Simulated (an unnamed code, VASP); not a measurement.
## Two plane-wave programs on GaP

```
Ga P
1.0
     0.07912    2.72276    2.72276
     2.72276    0.07912    2.72276
     2.72276    2.72276    0.07912
Ga P
1 1
Direct
  0.00206 0.00206 0.00206
  0.24794 0.24794 0.24794
```

Change from the starting cell: epitaxial_111 strain -3.0%.

Alike in both runs: task single point; functional r2SCAN; k mesh 8 × 8 × 8; occupations fermi-dirac, width 0.02 eV; non-collinear spin, spin-orbit coupling.

```csv
,VASP,unnamed code
version,VASP 6.6.1,unnamed code
potentials or method,"VASP PAW PBE potentials, release 64 (Ga_d, P)","plane waves, PAW"
plane-wave cutoff (eV),520,500
valence electrons in the cell,18,18
```

The unnamed code gave:

```
pressure (GPa)                                                : 4.7
traceless stress, the component that is largest in VASP (GPa) : -2.34
rms of the force components (eV/Å)                            : 0.004
```

**Question.** What did VASP give for the same quantities?

**Answer.** Pressure (GPa): 4.6; traceless stress, the component that is largest in VASP (GPa): -2.34; rms of the force components (eV/Å): 0.003.

VASP's potentials were made for PBE, not for r2SCAN. Atom by atom the forces differ by 0.000 eV/Å (rms over components). The functional is the same, so the differences come from potentials, cutoffs and numerics.

How long it took:

- unnamed code: 8.5 s of wall time on 1 NVIDIA H100 GPU, with 2 threads of an AMD EPYC 7R13 (Zen 3).

Each run was timed once on a shared host, so it is rough. A time includes anything else that the run computed. The unnamed code was a development build. These times show the scale of the cost.
